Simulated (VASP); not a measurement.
Al, 1 atom in the cell. Symmetry: Fm-3m, No. 225, cubic system. The conventional cell has a = 4.050 Å, b = 4.050 Å, c = 4.050 Å, α = 90.00°, β = 90.00°, γ = 90.00°. Al (site symmetry m-3m) has 12 Al at 2.86 Å within 3.8 Å. 

* Program: VASP 6.6.1
* Task: relaxation of cell and atoms
* Functional: PBE
* Potentials or basis: VASP PAW PBE potentials, release 64 (Al)
* Cutoff: 500 eV
* k mesh: 18 × 18 × 18
* Occupations: gaussian, width 0.3 eV
* Spin: no spin polarisation
* Dipole correction: no
* Further INCAR settings: ALGO = Normal; EDIFF = 1e-07; IBRION = 2; EDIFFG = -0.002; NSW = 100; ISIF = 3

Potentials or basis: VASP PAW PBE potentials, release 64 (Al).

Command:

```sh
$ cat potpaw_PBE.64/Al/POTCAR > POTCAR
$ mpirun -np 1 vasp_std > vasp.out
```

Hardware: 1 thread of Intel Xeon 8481C (shared host).

Q: Estimate the wall time of this run.

A: It took 17 s on 1 thread of Intel Xeon 8481C, with other jobs on the host, peak memory 0.14 GiB. Counts: scf iterations 20, k points 195, ion steps 3.
